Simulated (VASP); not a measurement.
# Ba (P4/mmm) in VASP: a series of runs

Aim: see how the results for Ba move with the level of theory and the settings. Levels: BLYP+D3(BJ), PBEsol, r2SCAN. Tasks: relaxation of cell and atoms.

All numbers are computed with VASP 6.6.1; they aren't measurements. Logs are shortened: lines on timing, memory, paths and dates and some standing lists are left out, and cuts for length are marked.

## (1) The cell of the first run

It takes space group P4/mmm (No. 123, tetragonal). Conventional cell: a = 4.000 Å, b = 4.000 Å, c = 3.606 Å, α = 90.00°, β = 90.00°, γ = 90.00°. Ba (site symmetry 4/mmm) has 6 Ba at 3.61 to 4.00 Å within 4.7 Å.

## (2) Relaxation of cell and atoms, BLYP+D3(BJ)

Contents of INCAR:

```
SYSTEM = Ba
PREC = Accurate
ENCUT = 600
EDIFF = 1E-6
ISMEAR = -1
SIGMA = 0.1
LREAL = .False.
LASPH = .True.
NELM = 80
ALGO = Normal
ISIF = 3
LWAVE = .False.
LCHARG = .False.
GGA = B5
ALDAX = 1.0
AGGAX = 1.0
AGGAC = 1.0
ALDAC = 0.0
IVDW = 12
VDW_S6 = 1.0
VDW_S8 = 2.6996
VDW_A1 = 0.4298
VDW_A2 = 4.2359
IBRION = 2
NSW = 100
EDIFFG = -0.03
```

Contents of KPOINTS:

```
Automatic mesh
0
Gamma
  8 8 9
  0 0 0
```

Contents of POSCAR:

```
Ba
1.0
    3.9996500000      0.0000000000      0.0000000000
    0.0000000000      3.9996500000      0.0000000000
    0.0000000000      0.0000000000      3.6055390000
Ba
1
Direct
    0.5000000000      0.5000000000      0.5000000000
```

Potentials or basis: VASP PAW PBE potentials, release 64 (Ba_sv).

On the command line:

```sh
$ cat potpaw_PBE.64/Ba_sv/POTCAR > POTCAR
$ mpirun -np 1 vasp_std > vasp.out
```

OUTCAR:

```text
SYSTEM = Ba
   PREC = Accurate
   ENCUT = 600
   EDIFF = 1E-6
   ISMEAR = -1
   LREAL = .False.
   LASPH = .True.
   NELM = 80
   ISIF = 3
   GGA = B5
   IVDW = 12
   IBRION = 2
   NSW = 100
   EDIFFG = -0.03
 IVDW          = 12

 ion  position               nearest neighbor table
   1  0.500  0.500  0.500-

  LATTYP: Found a simple tetragonal cell.
 ALAT       =     3.9996500000
 C/A-ratio  =     0.9014636281

  Lattice vectors:

 A1 = (   3.9996500000,   0.0000000000,   0.0000000000)
 A2 = (   0.0000000000,   3.9996500000,   0.0000000000)
 A3 = (   0.0000000000,   0.0000000000,   3.6055390000)

Analysis of symmetry for initial positions (statically):
=====================================================================
 Subroutine PRICEL returns:
 Original cell was already a primitive cell.

 Routine SETGRP: Setting up the symmetry group for a
 simple tetragonal supercell.

 Subroutine GETGRP returns: Found 16 space group operations
 (whereof 16 operations were pure point group operations)
 out of a pool of 16 trial point group operations.

The static configuration has the point symmetry D_4h.

Analysis of symmetry for dynamics (positions and initial velocities):
=====================================================================
 Subroutine PRICEL returns:
 Original cell was already a primitive cell.

 Routine SETGRP: Setting up the symmetry group for a
 simple tetragonal supercell.

 Subroutine GETGRP returns: Found 16 space group operations
 (whereof 16 operations were pure point group operations)
 out of a pool of 16 trial point group operations.

The dynamic configuration has the point symmetry D_4h.

 Subroutine INISYM returns: Found 16 space group operations
 (whereof 16 operations are pure point group operations),
 and found     1 'primitive' translations

----------------------------------------------------------------------------------------

                                     Primitive cell

  volume of cell :      57.6785

  direct lattice vectors                    reciprocal lattice vectors
     3.999650000  0.000000000  0.000000000     0.250021877  0.000000000  0.000000000
     0.000000000  3.999650000  0.000000000     0.000000000  0.250021877  0.000000000
     0.000000000  0.000000000  3.605539000     0.000000000  0.000000000  0.277351042

  length of vectors
     3.999650000  3.999650000  3.605539000     0.250021877  0.250021877  0.277351042

  position of ions in fractional coordinates (direct lattice)
     0.500000000  0.500000000  0.500000000

  ion indices of the primitive-cell ions
   primitive index   ion index
                 1           1

----------------------------------------------------------------------------------------

 KPOINTS: Automatic mesh

Automatic generation of k-mesh.
 Grid dimensions read from file:
 generate k-points for:    8    8    9

 Generating k-lattice:

  Cartesian coordinates                     Fractional coordinates (reciprocal lattice)
     0.031252735  0.000000000  0.000000000     0.125000000  0.000000000  0.000000000
     0.000000000  0.031252735  0.000000000     0.000000000  0.125000000  0.000000000
     0.000000000  0.000000000  0.030816782     0.000000000  0.000000000  0.111111111

  Length of vectors
     0.031252735  0.031252735  0.030816782

  Shift w.r.t. Gamma in fractional coordinates (k-lattice)
     0.000000000  0.000000000  0.000000000

 Subroutine IBZKPT returns following result:
 ===========================================

 Found     75 irreducible k-points:

 Following reciprocal coordinates:
            Coordinates               Weight
  0.000000  0.000000  0.000000      1.000000
  0.125000  0.000000  0.000000      4.000000
  0.250000  0.000000  0.000000      4.000000
  0.375000  0.000000  0.000000      4.000000
  0.500000  0.000000  0.000000      2.000000
  0.125000  0.125000  0.000000      4.000000
[... 16 lines left out ...]
  0.375000  0.125000  0.111111     16.000000
  0.500000  0.125000  0.111111      8.000000
 [... further k-points ...]
   k-points           NKPTS =     75   k-points in BZ     NKDIM =     75   number of bands    NBANDS=      9
   number of dos      NEDOS =    301   number of ions     NIONS =      1
   total plane-waves  NPLWV =  30720
   dimension x,y,z NGX =    32 NGY =   32 NGZ =   30
   dimension x,y,z NGXF=    64 NGYF=   64 NGZF=   60
   ions per type =               1
   NGX,Y,Z   is equivalent  to a cutoff of  13.30, 13.30, 13.83 a.u.
   NGXF,Y,Z  is equivalent  to a cutoff of  26.60, 26.60, 27.67 a.u.
 SYSTEM =  Ba
   PREC   = accura    normal or accurate (medium, high low for compatibility)
   ISTART =      0    job   : 0-new  1-cont  2-samecut
   ICHARG =      2    charge: 1-file 2-atom 10-const
   ISPIN  =      1    spin polarized calculation?
   LNONCOLLINEAR =      F non collinear calculations
   LSORBIT =      F    spin-orbit coupling
   LASPH  =      T    aspherical Exc in radial PAW
   ENCUT  =  600.0 eV  44.10 Ry    6.64 a.u.   7.99  7.99  7.20*2*pi/ulx,y,z
   NELM   =     80;   NELMIN=  2; NELMDL= -5     # of ELM steps
   EDIFF  = 0.1E-05   stopping-criterion for ELM
   LREAL  =      F    real-space projection
   EDIFFG = -.3E-01   stopping-criterion for IOM
   NSW    =    100    number of steps for IOM
   IBRION =      2    ionic relax: 0-MD 1-quasi-New 2-CG
   NFREE  =      1    steps in history (QN), initial steepest desc. (CG)
   ISIF   =      3    stress and relaxation
   ISYM   =      2    0-nonsym 1-usesym 2-fastsym
   POTIM  = 0.5000    time-step for ionic-motion
   TEBEG  =    0.0;   TEEND  =   0.0 temperature during run
   PSTRESS=    0.0 pullay stress
   NELECT =      10.0000    total number of electrons
   NUPDOWN=      -1.0000    fix difference up-down
   EMIN   =  10.00;   EMAX   =-10.00  energy-range for DOS
   EFERMI =   0.00;   METHOD = LEGACY
   ISMEAR =    -1;   SIGMA  =   0.10  broadening in eV -4-tet -1-fermi 0-gaus
   EFERMI_NEDOS =   21; number of points for ismear=-14 and -15
   IALGO  =     38    algorithm
   IMIX   =      4    mixing-type and parameters
     AMIX     =   0.40;   BMIX     =  1.00
     AMIX_MAG =   1.60;   BMIX_MAG =  1.00
  volume/ion in A,a.u.               =      57.68       389.23
  Fermi-wavevector in a.u.,A,eV,Ry     =   0.912858  1.725052 11.337878  0.833311
  Thomas-Fermi vector in A             =   2.037303
   LORBIT       =      0    0 simple, 1 ext, 2 COOP (PROOUT), +10 PAW based schemes
   GGA     = B5    functional components
   LHFCALC =     F    Hartree Fock is set to
   AEXX    =    0.0000 exact exchange contribution
   IVDW    =    12    specifies the selected vdW correction
   LEPSILON=     F    determine dielectric tensor
   LRPA    =     F    only Hartree local field effects (RPA)
 conjugate gradient relaxation of ions
 non-spin polarized calculation
  energy-cutoff  :      600.00
  volume of cell :       57.68
 maximum number of plane-waves:      1976
 NGX is ok and might be reduce to    32

--------------------------------------- Ionic step        1  -------------------------------------------

 number of electron      10.0000000 magnetization

 number of electron       9.9999999 magnetization

 Free energy of the ion-electron system (eV)
  ---------------------------------------------------
  ext. energy  EPLUGINS =         0.00000000
  ---------------------------------------------------
  free energy    TOTEN  =        -0.87494995 eV

  energy without entropy =       -0.83027529  energy(sigma->0) =       -0.85261262

------------------------ aborting loop because EDIFF is reached ----------------------------------------

 Edisp (eV)   -0.57279

 E8    (eV) :    -0.4755

  FORCE on cell =-STRESS in cart. coord.  units (eV):
  Direction    XX          YY          ZZ          XY          YZ          ZX
  --------------------------------------------------------------------------------------
  -------------------------------------------------------------------------------------
  Total      -0.45576    -0.45576     0.87779     0.00000    -0.00000     0.00000
  in kB     -12.65997   -12.65997    24.38304     0.00000    -0.00000     0.00000
  external pressure =       -0.31 kB  Pullay stress =        0.00 kB
[... 176 lines left out ...]
  energy  without entropy=       -1.4518099312  energy(sigma->0) =       -1.47207272

--------------------------------------- Ionic step        6  -------------------------------------------

 number of electron       9.9999999 magnetization

 Free energy of the ion-electron system (eV)
  ---------------------------------------------------
  ext. energy  EPLUGINS =         0.00000000
  ---------------------------------------------------
  free energy    TOTEN  =        -0.91329947 eV

  energy without entropy =       -0.87286734  energy(sigma->0) =       -0.89308341

 E-fermi :   2.3969     XC(G=0):  -7.2279

 val. band max:        2.3535672103   @ k =   0.5000   0.1250   0.1111
 cond. band min:       2.4048297781   @ k =   0.0000   0.0000   0.1111
 fundamental gap:      0.0512625678
 Fermi energy:         2.3968681645

 k-point     1 :       0.0000    0.0000    0.0000
  band No.  band energies     occupation
      1     -26.7058      2.00000
      2     -11.5194      2.00000
      3     -11.5194      2.00000
      4     -11.5169      2.00000
      5      -0.1118      2.00000
      6       2.3434      1.26109
      7       2.3447      1.25508
      8       7.4544      0.00000
      9       7.4605      0.00000
[... 265 lines left out ...]
 k-point    24 :       0.5000    0.1250    0.1111
  band No.  band energies     occupation
      1     -26.6062      2.00000
      2     -12.3611      2.00000
      3     -11.5587      2.00000
      4     -11.5263      2.00000
      5       2.3536      1.21318
      6       2.8522      0.02084
      7       3.3917      0.00010
      8       4.4268      0.00000
      9       6.0899      0.00000

 [... further k-points ...]

------------------------ aborting loop because EDIFF is reached ----------------------------------------

 Edisp (eV)   -0.57915

 E8    (eV) :    -0.4808

  FORCE on cell =-STRESS in cart. coord.  units (eV):
  Direction    XX          YY          ZZ          XY          YZ          ZX
  --------------------------------------------------------------------------------------
  -------------------------------------------------------------------------------------
  Total      -0.01856    -0.01856    -0.00348     0.00000     0.00000     0.00000
  in kB      -0.52135    -0.52135    -0.09785     0.00000     0.00000     0.00000
  external pressure =       -0.38 kB  Pullay stress =        0.00 kB
[... 16 lines left out ...]
  FREE ENERGIE OF THE ION-ELECTRON SYSTEM (eV)
  ---------------------------------------------------
  free  energy   TOTEN  =        -1.4924490838 eV

  energy  without entropy=       -1.4520169566  energy(sigma->0) =       -1.47223302

 reached required accuracy - stopping structural energy minimisation
```

Wall time 58 s (1 thread of Intel Xeon 6975P-C (Granite Rapids), shared host); peak memory 0.22 GiB.

What came out:

```
Free energy                           : -1.4924 eV
Relaxed volume                        : 57.04 Å³/atom
Relaxed cell                          : a = 3.850 Å, b = 3.850 Å, c = 3.847 Å, α = 90.00°, β = 90.00°, γ = 90.00°
Space group after relaxing (to 0.1 Å) : Pm-3m (No. 221)
Energy gained by relaxing             : 44.7 meV/atom
Ionic steps                           : 6
Pressure after relaxing               : 0.0 GPa
Band gap on the k mesh                : zero (bands 5 and 6 overlap by 0.06 eV)
Dispersion energy per atom            : -0.579 eV
```

The path:
| step | energy change (eV) | largest force (eV/Å) | pressure (GPa) | volume (Å³) |
| --- | --- | --- | --- | --- |
| 1 | 0.0000 | 0.0000 | -0.03 | 57.68 |
| 2 | -0.0382 | 0.0000 | -0.09 | 57.51 |
| 3 | -0.0445 | 0.0000 | -0.07 | 57.28 |
| 4 | -0.0446 | 0.0000 | -0.08 | 57.31 |
| 5 | -0.0446 | 0.0000 | -0.09 | 57.32 |
| 6 | -0.0447 | 0.0000 | -0.04 | 57.04 |

Final structure:
```
Ba
1.0
     3.85049    0.00000    0.00000
     0.00000    3.85049    0.00000
     0.00000    0.00000    3.84699
Ba
1
Direct
  0.50000 0.50000 0.50000
```

Levels at points of the mesh, in eV from the Fermi level:
```csv
k point,band 1,band 2,band 3,band 4,band 5,band 6,band 7,band 8,band 9
"(0.00, 0.00, 0.00)",-29.10,-13.92,-13.92,-13.91,-2.51,-0.05,-0.05,5.06,5.06
"(0.50, 0.00, 0.00)",-29.02,-14.79,-13.83,-13.83,-0.61,0.54,1.12,2.65,2.65
"(0.50, 0.50, 0.00)",-28.95,-14.66,-14.66,-13.75,-1.13,0.73,3.18,3.18,3.85
```

Caveat: the PAW data sets were made with another functional, which shifts forces and pressure a little; spin-orbit coupling is left out, which moves the levels of the heavy elements.

## (3) Relaxation of cell and atoms, PBEsol

Contents of INCAR:

```
  PREC = Accurate
  ENCUT = 600
  EDIFF = 1E-7
  ISMEAR = -1
  SIGMA = 0.1
  LREAL = False
  LASPH = True
  NELM = 60
  ALGO = Normal
  ISIF = 3
  LWAVE = False
  LCHARG = False
  GGA = PS
  IBRION = 2
  NSW = 100
  EDIFFG = -0.03
```

Contents of KPOINTS:

```
regular mesh
0
Gamma
  8 8 9
```

POSCAR is that of step 2.

Potentials or basis: VASP PAW PBE potentials, release 64 (Ba_sv).

On the command line:

```sh
$ cat potpaw_PBE.64/Ba_sv/POTCAR > POTCAR
$ mpirun -np 1 vasp_std > vasp.out
```

It took 30 s on 1 thread of Intel Xeon 6975P-C (Granite Rapids), shared host; peak memory 0.21 GiB.

The run converged. Its results:

```yaml
Free_energy: -1.8619 eV
Relaxed_volume: 57.37 Å³/atom
Relaxed_cell: a = 3.856 Å, b = 3.856 Å, c = 3.858 Å, α = 90.00°, β = 90.00°, γ = 90.00°
Space_group_after_relaxing_to_0.1_Å: Pm-3m (No. 221)
Energy_gained_by_relaxing: 44.2 meV/atom
Ionic_steps: 4
Pressure_after_relaxing: -0.1 GPa
```

The path:
| step | energy change (eV) | largest force (eV/Å) | pressure (GPa) | volume (Å³) |
| --- | --- | --- | --- | --- |
| 1 | 0.0000 | 0.0000 | -0.02 | 57.68 |
| 2 | -0.0376 | 0.0000 | -0.07 | 57.54 |
| 3 | -0.0442 | 0.0000 | -0.06 | 57.35 |
| 4 | -0.0442 | 0.0000 | -0.06 | 57.37 |

Final structure:
```
Ba
1.0
     3.85632    0.00000    0.00000
     0.00000    3.85632    0.00000
     0.00000    0.00000    3.85755
Ba
1
Direct
  0.50000 0.50000 0.50000
```

Levels at points of the mesh, in eV from the Fermi level:
| k point | band 1 | band 2 | band 3 | band 4 | band 5 | band 6 | band 7 | band 8 | band 9 |
| --- | --- | --- | --- | --- | --- | --- | --- | --- | --- |
| (0.00, 0.00, 0.00) | -29.03 | -13.77 | -13.77 | -13.77 | -2.61 | -0.03 | -0.03 | 5.26 | 5.26 |
| (0.50, 0.00, 0.00) | -28.95 | -14.65 | -13.69 | -13.69 | -0.67 | 0.59 | 0.99 | 2.78 | 2.78 |
| (0.50, 0.50, 0.00) | -28.87 | -14.52 | -14.52 | -13.61 | -1.11 | 0.74 | 3.32 | 3.69 | 3.69 |

Caveat: the PAW data sets were made with another functional, which shifts forces and pressure a little; spin-orbit coupling is left out, which moves the levels of the heavy elements.

## (4) Relaxation of cell and atoms, r2SCAN

POSCAR is that of step 3.

Contents of INCAR.step1:

```
  PREC = Accurate
  ENCUT = 600
  ISMEAR = -1
  SIGMA = 0.1
  LREAL = False
  LASPH = True
  NELM = 80
  GGA = PE
  ALGO = Normal
  EDIFF = 1E-4
  LWAVE = True
  LCHARG = False
```

Contents of INCAR.step2:

```
  PREC = Accurate
  ENCUT = 600
  EDIFF = 1E-6
  ISMEAR = -1
  SIGMA = 0.1
  LREAL = False
  LASPH = True
  NELM = 80
  ALGO = Normal
  ISIF = 3
  LWAVE = False
  LCHARG = False
  METAGGA = R2SCAN
  LMIXTAU = True
  IBRION = 2
  NSW = 100
  EDIFFG = -0.03
  ISTART = 1
```

Contents of KPOINTS:

```
Automatic mesh
0
Gamma
  8 8 9
```

On the command line:

```sh
$ cat potpaw_PBE.64/Ba_sv/POTCAR > POTCAR
$ cp INCAR.step1 INCAR
$ mpirun -np 1 vasp_std > vasp.out
$ cp INCAR.step2 INCAR
$ mpirun -np 1 vasp_std > vasp.out
```

Run time: 3.6 min. Hardware: 1 thread of Intel Xeon 6975P-C (Granite Rapids), shared host; peak memory 0.22 GiB.

The run converged. Its results:

| Quantity | Value |
| --- | --- |
| Free energy | -26.1912 eV |
| Relaxed volume | 60.47 Å³/atom |
| Relaxed cell | a = 3.925 Å, b = 3.925 Å, c = 3.926 Å, α = 90.00°, β = 90.00°, γ = 90.00° |
| Space group after relaxing (to 0.1 Å) | Pm-3m (No. 221) |
| Energy gained by relaxing | 54.3 meV/atom |
| Ionic steps | 6 |
| Pressure after relaxing | 0.1 GPa |
| Band gap on the k mesh | zero (bands 5 and 6 overlap by 0.01 eV) |

The path:
| step | energy change (eV) | largest force (eV/Å) | pressure (GPa) | volume (Å³) |
| --- | --- | --- | --- | --- |
| 1 | 0.0000 | 0.0000 | 0.55 | 57.68 |
| 2 | -0.0481 | 0.0000 | 0.26 | 59.25 |
| 3 | -0.0535 | 0.0000 | 0.10 | 60.25 |
| 4 | -0.0540 | 0.0000 | 0.12 | 60.05 |
| 5 | -0.0540 | 0.0000 | 0.13 | 60.00 |
| 6 | -0.0543 | 0.0000 | 0.08 | 60.47 |

Final structure:
```cif
data_structure
_symmetry_space_group_name_H-M 'P 1'
_symmetry_Int_Tables_number 1
_cell_length_a 3.9246
_cell_length_b 3.9246
_cell_length_c 3.9256
_cell_angle_alpha 90.000
_cell_angle_beta 90.000
_cell_angle_gamma 90.000
_cell_volume 60.47
loop_
_atom_site_label
_atom_site_type_symbol
_atom_site_fract_x
_atom_site_fract_y
_atom_site_fract_z
_atom_site_occupancy
Ba1 Ba 0.50000 0.50000 0.50000 1
```

Levels at points of the mesh, in eV from the Fermi level:
| k point | band 2 | band 3 | band 4 | band 5 | band 6 | band 7 | band 8 | band 9 |
| --- | --- | --- | --- | --- | --- | --- | --- | --- |
| (0.00, 0.00, 0.00) | -14.67 | -14.67 | -14.67 | -2.72 | 0.16 | 0.16 | 5.18 | 5.18 |
| (0.50, 0.00, 0.00) | -15.43 | -14.60 | -14.60 | -0.57 | 0.70 | 0.80 | 2.82 | 2.82 |
| (0.50, 0.50, 0.00) | -15.31 | -15.31 | -14.53 | -1.17 | 0.96 | 3.36 | 3.58 | 3.58 |

Caveat: the PAW data sets were made with another functional, which shifts forces and pressure a little; spin-orbit coupling is left out, which moves the levels of the heavy elements.

## (5) Overview

| level | gap on the mesh (eV) | pressure (GPa) | relaxed volume (Å³/atom) |
| --- | --- | --- | --- |
| BLYP+D3(BJ) | none | 0.0 | 57.04 |
| PBEsol | - | -0.1 | 57.37 |
| r2SCAN | none | 0.1 | 60.47 |

Alike in all rows: task relaxation of cell and atoms; potentials or basis VASP PAW PBE potentials, release 64 (Ba_sv); no spin polarisation; cell relaxed; k mesh 8 × 8 × 9; cutoff (eV) 600; smearing fermi-dirac 0.1 eV.

Caveats: the PAW data sets were made with another functional, which shifts forces and pressure a little; spin-orbit coupling is left out, which moves the levels of the heavy elements.

Absolute energies hang on the potentials; compare differences alone.

The gap in the log of VASP goes by the Fermi energy; the results here count the filled bands.